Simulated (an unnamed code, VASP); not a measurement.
**CaO: VASP beside the unnamed code**

```xyz
2
Lattice="0.0000 2.3537 2.3537 2.3537 0.0000 2.3537 2.3537 2.3537 0.0000" Properties=species:S:1:pos:R:3 pbc="T T T"
Ca    0.0000    0.0000    0.0000
O     2.3537    2.3537    2.3537
```

Alike in both runs: functional LDA; k mesh 8 × 8 × 8; occupations gaussian, width 0.02 eV; no spin polarisation.

The unnamed code relaxed the structure, and its values are those at the end. VASP's run is a single point on that final structure, the one shown.

|  | VASP | unnamed code |
| --- | --- | --- |
| version | VASP 6.6.1 | unnamed code |
| potentials or method | VASP PAW LDA potentials, release 64 (Ca_sv, O), cutoff 520 eV | scalar-relativistic, plane waves, PAW |
| valence electrons in the cell | 16 | 16 |

```tsv
	VASP	unnamed code	unnamed code less VASP
gap on the k mesh at the Fermi level (eV)	3.42	3.45	+0.030
least direct gap on the mesh (eV)	3.78	3.81	+0.031
pressure (GPa)	1.0	0.0	-1.04
```

LDA's correlation is that of Perdew and Zunger in VASP and of Perdew and Wang (1992) in the unnamed code.

How long it took:

- unnamed code: 1.2 s of wall time on 4 threads of an Arm Neoverse V1, started by `dft run input.yaml --threads 4 --pin off --max-ram 10240MiB --backend cpu --events-out ev --progress --plain --runs-dir out`.

Each time is that of a single run on a host shared with other jobs, which can slow it. The unnamed code's time covers its whole relaxation, of 4 steps. The unnamed code was a development build. These times show the scale of the cost.
